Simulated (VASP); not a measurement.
# Ag (I4/mmm) in VASP: single point with r2SCAN

Aim: the single point of Ag with r2SCAN.

Program: VASP 6.6.1. These are calculated values, not measurements. Logs are shortened: lines on timing, memory, paths and dates and some standing lists are left out, and cuts for length are marked.

## 1. The cell of the first run

It takes space group I4/mmm (No. 139, tetragonal). The conventional cell has a = 2.745 Å, b = 2.745 Å, c = 4.291 Å, α = 90.00°, β = 90.00°, γ = 90.00°. Ag (site symmetry 4/mmm) has 12 Ag at 2.74 to 2.89 Å within 3.6 Å.

## 2. Single point, r2SCAN (strain -0.050 along x and y, +0.050 along z)

POSCAR reads:

```
Ag
1.0
    0.0000000000      1.9409450000      2.1452550000
    1.9409450000      0.0000000000      2.1452550000
    1.9409450000      1.9409450000      0.0000000000
Ag
1
Direct
    0.0000000000      0.0000000000      0.0000000000
```

INCAR.step1 reads:

```
SYSTEM = Ag
ALGO = Normal
EDIFF = 1E-4
ENCUT = 520
GGA = PE
ISMEAR = 0
LASPH = .True.
LCHARG = .False.
LREAL = .False.
LWAVE = .True.
NBANDS = 12
NELM = 100
PREC = Accurate
SIGMA = 0.15
```

INCAR.step2 reads:

```
SYSTEM = Ag
ALGO = Normal
EDIFF = 1E-6
ENCUT = 520
ISIF = 2
ISMEAR = 0
ISTART = 1
LASPH = .True.
LCHARG = .False.
LMIXTAU = .True.
LREAL = .False.
LWAVE = .False.
METAGGA = R2SCAN
NBANDS = 12
NELM = 100
PREC = Accurate
SIGMA = 0.15
```

KPOINTS reads:

```
k-points
0
Gamma
  20 20 20
  0 0 0
```

Potentials or basis: VASP PAW PBE potentials, release 64 (Ag).

The run is started by

```bash
$ cat potpaw_PBE.64/Ag/POTCAR > POTCAR
$ cp INCAR.step1 INCAR
$ mpirun -np 1 vasp_std > vasp.out
$ cp INCAR.step2 INCAR
$ mpirun -np 1 vasp_std > vasp.out
```

OUTCAR:

```text
SYSTEM = Ag
   EDIFF = 1E-6
   ENCUT = 520
   ISIF = 2
   ISMEAR = 0
   ISTART = 1
   LASPH = .True.
   LREAL = .False.
   METAGGA = R2SCAN
   NELM = 100
   PREC = Accurate

 ion  position               nearest neighbor table
   1  0.000  0.000  0.000-

  LATTYP: Found a body centered tetragonal cell.
 ALAT       =     2.7449107428
 C/A-ratio  =     1.5630781479

  Lattice vectors:

 A1 = (  -1.9409450000,   0.0000000000,   2.1452550000)
 A2 = (   1.9409450000,   0.0000000000,   2.1452550000)
 A3 = (   0.0000000000,   1.9409450000,  -2.1452550000)

Analysis of symmetry for initial positions (statically):
=====================================================================
 Subroutine PRICEL returns:
 Original cell was already a primitive cell.

 Routine SETGRP: Setting up the symmetry group for a
 body centered tetragonal supercell.

 Subroutine GETGRP returns: Found 16 space group operations
 (whereof 16 operations were pure point group operations)
 out of a pool of 16 trial point group operations.

The static configuration has the point symmetry D_4h.

Analysis of symmetry for dynamics (positions and initial velocities):
=====================================================================
 Subroutine PRICEL returns:
 Original cell was already a primitive cell.

 Routine SETGRP: Setting up the symmetry group for a
 body centered tetragonal supercell.

 Subroutine GETGRP returns: Found 16 space group operations
 (whereof 16 operations were pure point group operations)
 out of a pool of 16 trial point group operations.

The dynamic configuration has the point symmetry D_4h.

 Subroutine INISYM returns: Found 16 space group operations
 (whereof 16 operations are pure point group operations),
 and found     1 'primitive' translations

----------------------------------------------------------------------------------------

                                     Primitive cell

  volume of cell :      16.1635

  direct lattice vectors                    reciprocal lattice vectors
     0.000000000  1.940945000  2.145255000    -0.257606475  0.257606475  0.233072525
     1.940945000  0.000000000  2.145255000     0.257606475 -0.257606475  0.233072525
     1.940945000  1.940945000  0.000000000     0.257606475  0.257606475 -0.233072525

  length of vectors
     2.892989199  2.892989199  2.744910743     0.432486987  0.432486987  0.432486987

  position of ions in fractional coordinates (direct lattice)
     0.000000000  0.000000000  0.000000000

  ion indices of the primitive-cell ions
   primitive index   ion index
                 1           1

----------------------------------------------------------------------------------------

 KPOINTS: k-points

Automatic generation of k-mesh.
 Grid dimensions read from file:
 generate k-points for:   20   20   20

 Generating k-lattice:

  Cartesian coordinates                     Fractional coordinates (reciprocal lattice)
    -0.012880324  0.012880324  0.011653626     0.050000000  0.000000000  0.000000000
     0.012880324 -0.012880324  0.011653626     0.000000000  0.050000000  0.000000000
     0.012880324  0.012880324 -0.011653626    -0.000000000 -0.000000000  0.050000000

  Length of vectors
     0.021624349  0.021624349  0.021624349

  Shift w.r.t. Gamma in fractional coordinates (k-lattice)
     0.000000000  0.000000000  0.000000000

 Subroutine IBZKPT returns following result:
 ===========================================

 Found    641 irreducible k-points:

 Following reciprocal coordinates:
            Coordinates               Weight
  0.000000  0.000000  0.000000      1.000000
  0.050000  0.000000  0.000000      8.000000
  0.100000  0.000000  0.000000      8.000000
  0.150000  0.000000  0.000000      8.000000
  0.200000  0.000000  0.000000      8.000000
  0.250000  0.000000  0.000000      8.000000
[... 16 lines left out ...]
 -0.400000  0.050000  0.000000      8.000000
 -0.350000  0.050000  0.000000      8.000000
 [... further k-points ...]
   k-points           NKPTS =    641   k-points in BZ     NKDIM =    641   number of bands    NBANDS=     12
   number of dos      NEDOS =    301   number of ions     NIONS =      1
   total plane-waves  NPLWV =  11520
   dimension x,y,z NGX =    24 NGY =   24 NGZ =   20
   dimension x,y,z NGXF=    48 NGYF=   48 NGZF=   40
   ions per type =               1
   NGX,Y,Z   is equivalent  to a cutoff of  13.79, 13.79, 12.11 a.u.
   NGXF,Y,Z  is equivalent  to a cutoff of  27.58, 27.58, 24.23 a.u.
 SYSTEM =  Ag
   PREC   = accura    normal or accurate (medium, high low for compatibility)
   ISTART =      1    job   : 0-new  1-cont  2-samecut
   ICHARG =      0    charge: 1-file 2-atom 10-const
   ISPIN  =      1    spin polarized calculation?
   LNONCOLLINEAR =      F non collinear calculations
   LSORBIT =      F    spin-orbit coupling
   LASPH  =      T    aspherical Exc in radial PAW
   ENCUT  =  520.0 eV  38.22 Ry    6.18 a.u.   5.38  5.38  5.10*2*pi/ulx,y,z
   NELM   =    100;   NELMIN=  2; NELMDL=  0     # of ELM steps
   EDIFF  = 0.1E-05   stopping-criterion for ELM
   LREAL  =      F    real-space projection
   EDIFFG = 0.1E-04   stopping-criterion for IOM
   NSW    =      0    number of steps for IOM
   IBRION =     -1    ionic relax: 0-MD 1-quasi-New 2-CG
   NFREE  =      0    steps in history (QN), initial steepest desc. (CG)
   ISIF   =      2    stress and relaxation
   ISYM   =      2    0-nonsym 1-usesym 2-fastsym
   POTIM  = 0.5000    time-step for ionic-motion
   TEBEG  =    0.0;   TEEND  =   0.0 temperature during run
   PSTRESS=    0.0 pullay stress
   NELECT =      11.0000    total number of electrons
   NUPDOWN=      -1.0000    fix difference up-down
   EMIN   =  10.00;   EMAX   =-10.00  energy-range for DOS
   EFERMI =   0.00;   METHOD = LEGACY
   ISMEAR =     0;   SIGMA  =   0.15  broadening in eV -4-tet -1-fermi 0-gaus
   EFERMI_NEDOS =   21; number of points for ismear=-14 and -15
   IALGO  =     38    algorithm
   IMIX   =      4    mixing-type and parameters
     AMIX     =   0.40;   BMIX     =  1.00
     AMIX_MAG =   1.60;   BMIX_MAG =  1.00
  volume/ion in A,a.u.               =      16.16       109.08
  Fermi-wavevector in a.u.,A,eV,Ry     =   1.439994  2.721194 28.212795  2.073582
  Thomas-Fermi vector in A             =   2.558787
   LORBIT       =      0    0 simple, 1 ext, 2 COOP (PROOUT), +10 PAW based schemes
   METAGGA = R2SCAN    functional components
   LHFCALC =     F    Hartree Fock is set to
   AEXX    =    0.0000 exact exchange contribution
   IVDW    =     0    specifies the selected vdW correction
   LEPSILON=     F    determine dielectric tensor
   LRPA    =     F    only Hartree local field effects (RPA)
 non-spin polarized calculation
 Gauss-broadening in eV      SIGMA  =   0.15
  energy-cutoff  :      520.00
  volume of cell :       16.16
 maximum number of plane-waves:       453
 NGX is ok and might be reduce to    24
   NGX = 11   NGY = 11   NGZ = 11

 number of electron      11.0000001 magnetization

 Free energy of the ion-electron system (eV)
  ---------------------------------------------------
  ext. energy  EPLUGINS =         0.00000000
  ---------------------------------------------------
  free energy    TOTEN  =       -21.31215088 eV

  energy without entropy =      -21.30972591  energy(sigma->0) =      -21.31093840

 E-fermi :   9.2548     XC(G=0): -13.3448

 val. band max:        9.2500277923   @ k =   0.5000   0.3500   0.0500
 cond. band min:       9.2720727612   @ k =  -0.3000   0.2000   0.1000
 fundamental gap:      0.0220449689
 Fermi energy:         9.2547653805

 k-point     1 :       0.0000    0.0000    0.0000
  band No.  band energies     occupation
      1       0.8169      2.00000
      2       3.3692      2.00000
      3       4.1181      2.00000
      4       4.1181      2.00000
      5       4.5778      2.00000
      6       5.3479      2.00000
      7      26.1341      0.00000
      8      28.9802      0.00000
      9      30.5842      0.00000
     10      30.5842      0.00000
     11      35.0585      0.00000
     12      36.2262      0.00000

 k-point     2 :       0.0500    0.0000    0.0000
  band No.  band energies     occupation
      1       0.9021      2.00000
      2       3.3877      2.00000
      3       4.1022      2.00000
      4       4.1412      2.00000
      5       4.5776      2.00000
      6       5.3302      2.00000
      7      26.1592      0.00000
      8      28.7961      0.00000
      9      30.0723      0.00000
     10      30.6274      0.00000
     11      35.0624      0.00000
     12      36.0086      0.00000

 k-point     3 :       0.1000    0.0000    0.0000
  band No.  band energies     occupation
      1       1.1493      2.00000
      2       3.4369      2.00000
      3       4.0578      2.00000
      4       4.2053      2.00000
      5       4.5918      2.00000
      6       5.2833      2.00000
      7      26.0746      0.00000
      8      27.8507      0.00000
      9      29.7427      0.00000
     10      30.7410      0.00000
     11      33.8836      0.00000
     12      36.1479      0.00000

 k-point     4 :       0.1500    0.0000    0.0000
  band No.  band energies     occupation
      1       1.5252      2.00000
      2       3.5119      2.00000
      3       3.9952      2.00000
      4       4.2927      2.00000
      5       4.6562      2.00000
      6       5.2265      2.00000
      7      25.0994      0.00000
      8      27.1206      0.00000
      9      29.8403      0.00000
     10      30.8773      0.00000
     11      32.8267      0.00000
     12      35.4671      0.00000

 k-point     5 :       0.2000    0.0000    0.0000
  band No.  band energies     occupation
      1       1.9393      2.00000
      2       3.6488      2.00000
      3       3.9458      2.00000
      4       4.3686      2.00000
      5       4.8018      2.00000
      6       5.1963      2.00000
      7      23.2724      0.00000
      8      26.8680      0.00000
      9      29.9820      0.00000
     10      30.9625      0.00000
     11      32.1883      0.00000
     12      34.6315      0.00000
[... 228 lines left out ...]
      1       2.1545      2.00000
      2       3.4702      2.00000
      3       4.1752      2.00000
      4       5.7611      2.00000
      5       5.8294      2.00000
      6       8.8596      1.99981
      7      13.4212      0.00000
      8      24.2567      0.00000
      9      27.8279      0.00000
     10      29.3733      0.00000
     11      32.6335      0.00000
     12      35.0241      0.00000

 k-point    22 :      -0.4500    0.0500    0.0000
  band No.  band energies     occupation
      1       2.1603      2.00000
      2       3.4855      2.00000
      3       4.1691      2.00000
      4       5.7155      2.00000
      5       5.8324      2.00000
      6       8.7941      1.99999
      7      13.5331      0.00000
      8      24.2012      0.00000
      9      27.7814      0.00000
     10      29.7297      0.00000
     11      32.6988      0.00000
     12      34.8965      0.00000

 k-point    23 :      -0.4000    0.0500    0.0000
  band No.  band energies     occupation
      1       2.2056      2.00000
      2       3.5262      2.00000
      3       4.1979      2.00000
      4       5.6082      2.00000
      5       5.6931      2.00000
      6       7.8869      2.00000
      7      14.7793      0.00000
      8      24.3441      0.00000
      9      27.9642      0.00000
     10      30.2778      0.00000
     11      32.7150      0.00000
     12      34.7709      0.00000

 k-point    24 :      -0.3500    0.0500    0.0000
  band No.  band energies     occupation
      1       2.2791      2.00000
      2       3.5856      2.00000
      3       4.2567      2.00000
      4       5.3998      2.00000
      5       5.4553      2.00000
      6       6.8240      2.00000
      7      16.5040      0.00000
      8      24.6636      0.00000
      9      28.3367      0.00000
     10      30.9805      0.00000
     11      32.7063      0.00000
     12      34.6548      0.00000

 [... further k-points ...]

------------------------ aborting loop because EDIFF is reached ----------------------------------------

  FORCE on cell =-STRESS in cart. coord.  units (eV):
  Direction    XX          YY          ZZ          XY          YZ          ZX
  --------------------------------------------------------------------------------------
  -------------------------------------------------------------------------------------
  Total        1.1454779      1.1454779      0.4921103      0.0000000      0.0000000     -0.0000000
  in kB      113.5434062    113.5434062     48.7795376      0.0000000      0.0000000     -0.0000000
  external PRESSURE =      91.9554500 kB  Pullay stress =       0.0000000 kB

 VOLUME and BASIS-vectors are now :
 -----------------------------------------------------------------------------
  energy-cutoff  :      520.00
  volume of cell :       16.16
      direct lattice vectors                 reciprocal lattice vectors
     0.000000000  1.940945000  2.145255000    -0.257606475  0.257606475  0.233072525
     1.940945000  0.000000000  2.145255000     0.257606475 -0.257606475  0.233072525
     1.940945000  1.940945000  0.000000000     0.257606475  0.257606475 -0.233072525

 POSITION                                       TOTAL-FORCE (eV/Angst)
 -----------------------------------------------------------------------------------
      0.00000      0.00000      0.00000         0.000000      0.000000      0.000000
 -----------------------------------------------------------------------------------
    total drift:                               -0.000000     -0.000000      0.000000

  FREE ENERGIE OF THE ION-ELECTRON SYSTEM (eV)
  ---------------------------------------------------
  free  energy   TOTEN  =       -21.3121508834 eV

  energy  without entropy=      -21.3097259122  energy(sigma->0) =      -21.31093840
```

It took 4.2 min on 1 thread of AMD EPYC 9R45 (Zen 5), shared host; peak memory 0.2 GiB.

What came out:

```yaml
Free_energy: -21.3122 eV
Pressure: 9.2 GPa
Band_gap_on_the_k_mesh: zero (an odd number of electrons rules out a gap without spin polarisation)
```

Caveat: the cell differs from its parent crystal (strain -0.050 along x and y, +0.050 along z); the stress differs along the axes, from 5 to 11 GPa; the PAW data sets were made with another functional, which shifts forces and pressure a little.

The gap in the log of VASP goes by the Fermi energy; the results here count the filled bands.